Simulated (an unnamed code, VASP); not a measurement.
## Two plane-wave programs on La5O

```
La O
1.0
    -3.27068    3.27068    5.53316
     3.27068   -3.27068    5.53316
     3.27068    3.27068   -5.53316
La O
5 1
Direct
  0.75000 0.25000 0.50000
  0.25000 0.75000 0.50000
  0.31387 0.31387 0.00000
  0.68613 0.68613 0.00000
  0.00000 0.00000 0.00000
  0.50000 0.50000 0.00000
```

Alike in both runs: functional PBE; k mesh 4 × 4 × 4; occupations gaussian, width 0.1 eV; no spin polarisation.

The unnamed code relaxed the structure, and its values are those at the end. VASP's run is a single point on that final structure, the one shown.

|  | VASP | unnamed code |
| --- | --- | --- |
| version | VASP 6.6.1 | unnamed code |
| potentials or method | VASP PAW PBE potentials, release 64 (La, O) | scalar-relativistic, plane waves, PAW |
| plane-wave cutoff (eV) | 520 | 420 |
| valence electrons in the cell | 61 | 61 |

The unnamed code gave:

| Item | Value |
| --- | --- |
| gap on the k mesh at the Fermi level (eV) | none |
| pressure (GPa) | 0.2 |
| rms of the force components (eV/Å) | 0.004 |

Q: What did VASP give for the same quantities?

A: gap on the k mesh at the Fermi level (eV): none; pressure (GPa): 0.2; rms of the force components (eV/Å): 0.003.

A gap of «none» marks a metal or a gap that the smearing closes. The functional is the same, so the differences come from potentials, cutoffs and numerics.

Neither program's run includes spin-orbit coupling.

Run times:

- unnamed code: 197 s of wall time on 1 thread of an Intel Xeon at 2.5 GHz (Skylake/Cascade Lake), started by `dft run input.yaml --threads 1 --pin off --max-ram 2560MiB --backend cpu --events-out ev --progress --plain --runs-dir out`.

Each time is that of a single run on a host shared with other jobs, which can slow it. The unnamed code's time covers its whole relaxation, of 9 steps. The unnamed code was a development build. These times show the scale of the cost.
